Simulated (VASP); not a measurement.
# In (P6/mmm) in VASP: further runs, part 2 of 2

VASP 6.6.1. Earlier steps stand in the parts before.

**4. Relaxation of cell and atoms, LDA, target pressure 410 GPa, at which the enthalpy is minimised**

Contents of INCAR:

```
ALGO = Normal
EDIFF = 1E-7
EDIFFG = -0.005
ENCUT = 600
GGA = CA
IBRION = 2
ISIF = 3
ISMEAR = -1
LASPH = True
LCHARG = False
LREAL = False
LWAVE = False
NELM = 80
NSW = 60
PREC = Accurate
PSTRESS = 4100.0
SIGMA = 0.08
```

Contents of KPOINTS:

```
k-points
0
Gamma
  9 9 13
```

Contents of POSCAR:

```
In
1.0
    3.8537460041      0.0000000000      0.0000000000
   -1.9268730020      3.3374419393      0.0000000000
    0.0000000000      0.0000000000      2.3893225225
In
3
Direct
    0.0000000000      0.0000000000      0.0000000000
    0.3333333333      0.6666666667      0.5000000000
    0.6666666667      0.3333333333      0.5000000000
```

Potentials or basis: VASP PAW LDA potentials, release 64 (In_d).

The run is started by

```sh
$ cat potpaw_LDA.64/In_d/POTCAR > POTCAR
$ mpirun -np 1 vasp_std > vasp.out
```

OUTCAR:

```text
EDIFF = 1E-7
   EDIFFG = -0.005
   ENCUT = 600
   GGA = CA
   IBRION = 2
   ISIF = 3
   ISMEAR = -1
   LASPH = True
   LREAL = False
   NELM = 80
   NSW = 60
   PREC = Accurate
   PSTRESS = 4100.0

 ion  position               nearest neighbor table
   1  0.000  0.000  0.000-   2 2.53   3 2.53   2 2.53   3 2.53   2 2.53   2 2.53   3 2.53   3 2.53
                             3 2.53   3 2.53   2 2.53   2 2.53
   2  0.333  0.667  0.500-   3 2.22   3 2.22   3 2.22   1 2.53   1 2.53   1 2.53   1 2.53   1 2.53
                             1 2.53   3 3.26   3 3.26   3 3.26   3 3.26   3 3.26   3 3.26
   3  0.667  0.333  0.500-   2 2.22   2 2.22   2 2.22   1 2.53   1 2.53   1 2.53   1 2.53   1 2.53
                             1 2.53   2 3.26   2 3.26   2 3.26   2 3.26   2 3.26   2 3.26

  LATTYP: Found a hexagonal cell.
 ALAT       =     3.8537460041
 C/A-ratio  =     0.6200000000

  Lattice vectors:

 A1 = (   3.8537460041,   0.0000000000,   0.0000000000)
 A2 = (  -1.9268730020,   3.3374419393,   0.0000000000)
 A3 = (   0.0000000000,   0.0000000000,   2.3893225225)

Analysis of symmetry for initial positions (statically):
=====================================================================
 Subroutine PRICEL returns:
 Original cell was already a primitive cell.

 Routine SETGRP: Setting up the symmetry group for a
 hexagonal supercell.

 Subroutine GETGRP returns: Found 24 space group operations
 (whereof 24 operations were pure point group operations)
 out of a pool of 24 trial point group operations.

The static configuration has the point symmetry D_6h.

Analysis of symmetry for dynamics (positions and initial velocities):
=====================================================================
 Subroutine PRICEL returns:
 Original cell was already a primitive cell.

 Routine SETGRP: Setting up the symmetry group for a
 hexagonal supercell.

 Subroutine GETGRP returns: Found 24 space group operations
 (whereof 24 operations were pure point group operations)
 out of a pool of 24 trial point group operations.

The dynamic configuration has the point symmetry D_6h.

 Subroutine INISYM returns: Found 24 space group operations
 (whereof 24 operations are pure point group operations),
 and found     1 'primitive' translations

----------------------------------------------------------------------------------------

                                     Primitive cell

  volume of cell :      30.7306

  direct lattice vectors                    reciprocal lattice vectors
     3.853746004  0.000000000  0.000000000     0.259487781  0.149815340  0.000000000
    -1.926873002  3.337441939  0.000000000     0.000000000  0.299630681  0.000000000
     0.000000000  0.000000000  2.389322523     0.000000000  0.000000000  0.418528679

  length of vectors
     3.853746004  3.853746004  2.389322523     0.299630681  0.299630681  0.418528679

  position of ions in fractional coordinates (direct lattice)
     0.000000000  0.000000000  0.000000000
     0.333333333  0.666666667  0.500000000
     0.666666667  0.333333333  0.500000000

  ion indices of the primitive-cell ions
   primitive index   ion index
                 1           1
                 2           2
[... 32 lines left out ...]
  0.222222  0.000000  0.000000      6.000000
  0.333333  0.000000  0.000000      6.000000
  0.444444  0.000000  0.000000      6.000000
  0.111111  0.111111  0.000000      6.000000
[... 16 lines left out ...]
  0.333333  0.222222  0.076923     24.000000
  0.333333  0.333333  0.076923      4.000000
 [... further k-points ...]
   k-points           NKPTS =     84   k-points in BZ     NKDIM =     84   number of bands    NBANDS=     23
   number of dos      NEDOS =    301   number of ions     NIONS =      3
   total plane-waves  NPLWV =  20480
   dimension x,y,z NGX =    32 NGY =   32 NGZ =   20
   dimension x,y,z NGXF=    64 NGYF=   64 NGZF=   40
   ions per type =               3
   NGX,Y,Z   is equivalent  to a cutoff of  13.80, 13.80, 13.92 a.u.
   NGXF,Y,Z  is equivalent  to a cutoff of  27.61, 27.61, 27.83 a.u.
 SYSTEM =  unknown system
   PREC   = accura    normal or accurate (medium, high low for compatibility)
   ISTART =      0    job   : 0-new  1-cont  2-samecut
   ICHARG =      2    charge: 1-file 2-atom 10-const
   ISPIN  =      1    spin polarized calculation?
   LNONCOLLINEAR =      F non collinear calculations
   LSORBIT =      F    spin-orbit coupling
   LASPH  =      T    aspherical Exc in radial PAW
   ENCUT  =  600.0 eV  44.10 Ry    6.64 a.u.   7.70  7.70  4.77*2*pi/ulx,y,z
   NELM   =     80;   NELMIN=  2; NELMDL= -5     # of ELM steps
   EDIFF  = 0.1E-06   stopping-criterion for ELM
   LREAL  =      F    real-space projection
   EDIFFG = -.5E-02   stopping-criterion for IOM
   NSW    =     60    number of steps for IOM
   IBRION =      2    ionic relax: 0-MD 1-quasi-New 2-CG
   NFREE  =      1    steps in history (QN), initial steepest desc. (CG)
   ISIF   =      3    stress and relaxation
   ISYM   =      2    0-nonsym 1-usesym 2-fastsym
   POTIM  = 0.5000    time-step for ionic-motion
   TEBEG  =    0.0;   TEEND  =   0.0 temperature during run
   PSTRESS= 4100.0 pullay stress
   NELECT =      39.0000    total number of electrons
   NUPDOWN=      -1.0000    fix difference up-down
   EMIN   =  10.00;   EMAX   =-10.00  energy-range for DOS
   EFERMI =   0.00;   METHOD = LEGACY
   ISMEAR =    -1;   SIGMA  =   0.08  broadening in eV -4-tet -1-fermi 0-gaus
   EFERMI_NEDOS =   21; number of points for ismear=-14 and -15
   IALGO  =     38    algorithm
   IMIX   =      4    mixing-type and parameters
     AMIX     =   0.40;   BMIX     =  1.00
     AMIX_MAG =   1.60;   BMIX_MAG =  1.00
  volume/ion in A,a.u.               =      10.24        69.13
  Fermi-wavevector in a.u.,A,eV,Ry     =   1.772444  3.349433 42.743485  3.141557
  Thomas-Fermi vector in A             =   2.838835
   LORBIT       =      0    0 simple, 1 ext, 2 COOP (PROOUT), +10 PAW based schemes
   GGA     = CA    functional components
   LHFCALC =     F    Hartree Fock is set to
   AEXX    =    0.0000 exact exchange contribution
   IVDW    =     0    specifies the selected vdW correction
   LEPSILON=     F    determine dielectric tensor
   LRPA    =     F    only Hartree local field effects (RPA)
 conjugate gradient relaxation of ions
 non-spin polarized calculation
  energy-cutoff  :      600.00
  volume of cell :       30.73
 maximum number of plane-waves:      1066
 NGX is ok and might be reduce to    32

--------------------------------------- Ionic step        1  -------------------------------------------

 number of electron      39.0000002 magnetization

 Free energy of the ion-electron system (eV)
  ---------------------------------------------------
  ext. energy  EPLUGINS =         0.00000000
  ---------------------------------------------------
  free energy    TOTEN  =        14.64375820 eV

  energy without entropy =       14.66572673  energy(sigma->0) =       14.65474246

------------------------ aborting loop because EDIFF is reached ----------------------------------------

  FORCE on cell =-STRESS in cart. coord.  units (eV):
  Direction    XX          YY          ZZ          XY          YZ          ZX
  --------------------------------------------------------------------------------------
  -------------------------------------------------------------------------------------
  Total       83.3295893     83.3295893     76.8847875      0.0000000      0.0000000      0.0000000
  in kB     4344.4843834   4344.4843834   4008.4771943      0.0000001      0.0000000      0.0000000
  external PRESSURE =     132.4819870 kB  Pullay stress =    4100.0000000 kB
[... 299 lines left out ...]
--------------------------------------- Ionic step        9  -------------------------------------------

 number of electron      39.0000005 magnetization

 Free energy of the ion-electron system (eV)
  ---------------------------------------------------
  ext. energy  EPLUGINS =         0.00000000
  ---------------------------------------------------
  free energy    TOTEN  =        13.86677182 eV

  energy without entropy =       13.88961493  energy(sigma->0) =       13.87819338

 E-fermi :  25.9462     XC(G=0): -15.8010

 val. band max:       25.9139360275   @ k =   0.1111   0.1111   0.4615
 cond. band min:      25.9606189409   @ k =   0.2222   0.2222   0.0769
 fundamental gap:      0.0466829134
 Fermi energy:        25.9461983523

 k-point     1 :       0.0000    0.0000    0.0000
  band No.  band energies     occupation
      1       4.0562      2.00000
      2       5.3673      2.00000
      3       5.9362      2.00000
      4       5.9562      2.00000
      5       6.3231      2.00000
      6       6.3231      2.00000
[... 613 lines left out ...]
     22      35.0770      0.00000
     23      35.0770      0.00000

 [... further k-points ...]

------------------------ aborting loop because EDIFF is reached ----------------------------------------

  FORCE on cell =-STRESS in cart. coord.  units (eV):
  Direction    XX          YY          ZZ          XY          YZ          ZX
  --------------------------------------------------------------------------------------
  -------------------------------------------------------------------------------------
  Total       79.3409512     79.3409512     79.3372311      0.0000000      0.0000000      0.0000000
  in kB     4100.5670768   4100.5670769   4100.3748090      0.0000002      0.0000000      0.0000000
  external PRESSURE =       0.5029876 kB  Pullay stress =    4100.0000000 kB
[... 22 lines left out ...]
  energy  without entropy=       13.8896149306  energy(sigma->0) =       13.87819338

  enthalpy is  TOTEN    =        93.1967507930 eV   P V=       79.3299789684

 reached required accuracy - stopping structural energy minimisation
```

OSZICAR:

```text
N       E                     dE             d eps       ncg     rms          rms(c)
DAV:   1     0.372589302110E+03    0.37259E+03   -0.20687E+04  4256   0.338E+03
DAV:   2     0.418008060650E+02   -0.33079E+03   -0.32789E+03  3878   0.546E+02
DAV:   3     0.136323325299E+02   -0.28168E+02   -0.27903E+02  4579   0.195E+02
DAV:   4     0.128653819163E+02   -0.76695E+00   -0.76529E+00  5013   0.344E+01
[... 88 lines left out ...]
       N       E                     dE             d eps       ncg     rms          rms(c)
DAV:   1     0.138667685407E+02    0.67805E-02   -0.86100E-05  4627   0.214E-01    0.157E-02
DAV:   2     0.138667712217E+02    0.26810E-05   -0.75000E-06  4951   0.679E-02    0.442E-03
DAV:   3     0.138667717827E+02    0.56095E-06   -0.11636E-06  3997   0.287E-02    0.184E-03
DAV:   4     0.138667718246E+02    0.41966E-07   -0.24052E-07  2704   0.521E-03
   9 F= 0.93196751E+02 E0= 0.93208172E+02  d E =-.298192E-02
```

CONTCAR:

```text
In
   1.00000000000000
     3.9095992632465988    0.0000000000472307   -0.0000000000000000
    -1.9547996315316716    3.3858122806089450    0.0000000000000000
     0.0000000000000000   -0.0000000000000000    2.3419032255854502
  In
     3
Direct
     0.0000000000000000    1.0000000000000000    0.0000000000000000
     0.3333333332999970    0.6666666667000030    0.5000000000000000
     0.6666666667000030    0.3333333332999970    0.5000000000000000

  0.00000000E+00  0.00000000E+00  0.00000000E+00
  0.00000000E+00  0.00000000E+00  0.00000000E+00
  0.00000000E+00  0.00000000E+00  0.00000000E+00
```

Run time: 12 min. Hardware: 1 thread of Oxide Virtual Turin-like, shared host; peak memory 0.16 GiB.

Results:

```yaml
Free_energy: 13.8668 eV
Relaxed_volume: 10.33 Å³/atom
Relaxed_cell: a = 3.910 Å, b = 3.910 Å, c = 2.342 Å, α = 90.00°, β = 90.00°, γ = 120.00°
Space_group_after_relaxing_to_0.1_Å: P6/mmm (No. 191)
Energy_change_on_relaxing_the_run_minimises_the_enthalpy: -259.0 meV/atom
Ionic_steps: 9
Pressure_after_relaxing: 410.1 GPa
```

The path:
| step | energy change (eV) | largest force (eV/Å) | pressure (GPa) | volume (Å³) |
| --- | --- | --- | --- | --- |
| 1 | 0.0000 | 0.0000 | 423.25 | 30.73 |
| 2 | -7.9733 | 0.0000 | 277.18 | 34.54 |
| 3 | -1.5141 | 0.0000 | 395.63 | 31.30 |
| 4 | 1.3849 | 0.0000 | 446.97 | 30.40 |
| 5 | -1.1367 | 0.0000 | 403.32 | 31.14 |
| 6 | -1.1204 | 0.0000 | 403.65 | 31.14 |
| 7 | 1.5940 | 0.0000 | 454.45 | 30.13 |
| 8 | -0.7838 | 0.0000 | 409.89 | 31.00 |
| 9 | -0.7770 | 0.0000 | 410.05 | 31.00 |

Final structure:
```
CELL_PARAMETERS angstrom
3.90960 0.00000 0.00000
-1.95480 3.38581 0.00000
0.00000 0.00000 2.34190
ATOMIC_POSITIONS crystal
In 0.00000 0.00000 0.00000
In 0.33333 0.66667 0.50000
In 0.66667 0.33333 0.50000
```

Caveat: the cell is relaxed towards a set pressure, so the run minimises the enthalpy, not the energy; the highest band is partly filled, so the run has too few bands; spin-orbit coupling is left out, which moves the levels of the heavy elements.

**5. Relaxation of cell and atoms, LDA, target pressure 410 GPa, at which the enthalpy is minimised**

Contents of INCAR:

```
  ALGO = Normal
  EDIFF = 1E-6
  EDIFFG = -0.005
  ENCUT = 600
  IBRION = 2
  ISIF = 3
  ISMEAR = -1
  LASPH = T
  LCHARG = F
  LREAL = F
  LWAVE = F
  NELM = 80
  NSW = 32
  PREC = Accurate
  PSTRESS = 4100.0
  SIGMA = 0.08
```

KPOINTS is that of step 4.

Contents of POSCAR:

```
In
1.0
    3.9054681508      0.0000000000      0.0000000000
   -1.9527340754      3.3822346322      0.0000000000
    0.0000000000      0.0000000000      2.3384182520
In
3
Direct
    0.0000000000      0.0000000000      0.0000000000
    0.3333333333      0.6666666667      0.5000000000
    0.6666666667      0.3333333333      0.5000000000
```

The run is started by

```sh
$ cat potpaw_LDA.64/In_d/POTCAR > POTCAR
$ mpirun -np 1 vasp_std > vasp.out
```

Run time: 7.5 min. Hardware: 1 thread of Oxide Virtual Turin-like, shared host; peak memory 0.15 GiB.

Results (log left out):

| Item | Value |
| --- | --- |
| Free energy | 13.8635 eV |
| Relaxed volume | 10.33 Å³/atom |
| Relaxed cell | a = 3.910 Å, b = 3.910 Å, c = 2.342 Å, α = 90.00°, β = 90.00°, γ = 120.00° |
| Space group after relaxing (to 0.1 Å) | P6/mmm (No. 191) |
| Energy change on relaxing (the run minimises the enthalpy) | -96.8 meV/atom |
| Ionic steps | 9 |
| Pressure after relaxing | 410.0 GPa |

Step by step:
```tsv
step	energy change (eV)	largest force (eV/Å)	pressure (GPa)	volume (Å³)
1	0.0000	0.0000	415.39	30.89
2	-3.7327	0.0000	347.31	32.46
3	-0.2882	0.0000	410.24	31.00
4	-0.3022	0.0000	409.76	31.01
5	-0.2955	0.0000	409.92	31.00
6	-0.2477	0.0000	410.80	30.98
7	-0.2858	0.0000	410.07	31.00
8	-0.3084	0.0000	409.65	31.01
9	-0.2904	0.0000	409.97	31.00
```

Final structure:
```
In
1.0
     3.90978    0.00000    0.00000
    -1.95489    3.38597    0.00000
     0.00000    0.00000    2.34178
In
3
Direct
  0.00000 0.00000 0.00000
  0.33333 0.66667 0.50000
  0.66667 0.33333 0.50000
```

Levels at points of the mesh, in eV from the Fermi level:
| k point | band 15 | band 16 | band 17 | band 18 | band 19 | band 20 | band 21 | band 22 | band 23 |
| --- | --- | --- | --- | --- | --- | --- | --- | --- | --- |
| (0.00, 0.00, 0.00) | -16.54 | -16.54 | -3.59 | -3.59 | -3.49 | -3.49 | -1.90 | -1.59 | 6.73 |

Caveat: the cell is relaxed towards a set pressure, so the run minimises the enthalpy, not the energy; the highest band is partly filled, so the run has too few bands; spin-orbit coupling is left out, which moves the levels of the heavy elements.

**6. The runs side by side**

```csv
cell,k mesh,gap on the mesh (eV),pressure (GPa)
"relaxed to 410 GPa from a = 2.331, b = 2.331, c = 2.191 Å, angles 90.0, 90.0, 120.0°, 1 atom, atomic positions A",19 × 19 × 17,none,410.0
"relaxed to 410 GPa from a = 2.326, b = 2.326, c = 2.230 Å, angles 90.0, 90.0, 120.0°, 1 atom, atomic positions A",19 × 19 × 17,none,410.0
"relaxed to 410 GPa from a = 3.854, b = 3.854, c = 2.389 Å, angles 90.0, 90.0, 120.0°, 3 atoms, atomic positions B",9 × 9 × 13,-,410.1
"relaxed to 410 GPa from a = 3.905, b = 3.905, c = 2.338 Å, angles 90.0, 90.0, 120.0°, 3 atoms, atomic positions B",9 × 9 × 13,-,410.0
```

Alike in all rows: task relaxation of cell and atoms; level LDA; potentials or basis VASP PAW LDA potentials, release 64 (In_d); no spin polarisation; cutoff (eV) 600; smearing fermi-dirac 0.08 eV.

Caveats: the cell is relaxed towards a set pressure, so the run minimises the enthalpy, not the energy; spin-orbit coupling is left out, which moves the levels of the heavy elements; the highest band is partly filled, so the run has too few bands (at least some runs).

Absolute energies hang on the potentials; compare differences alone.

The gap in the log of VASP goes by the Fermi energy; the results here count the filled bands.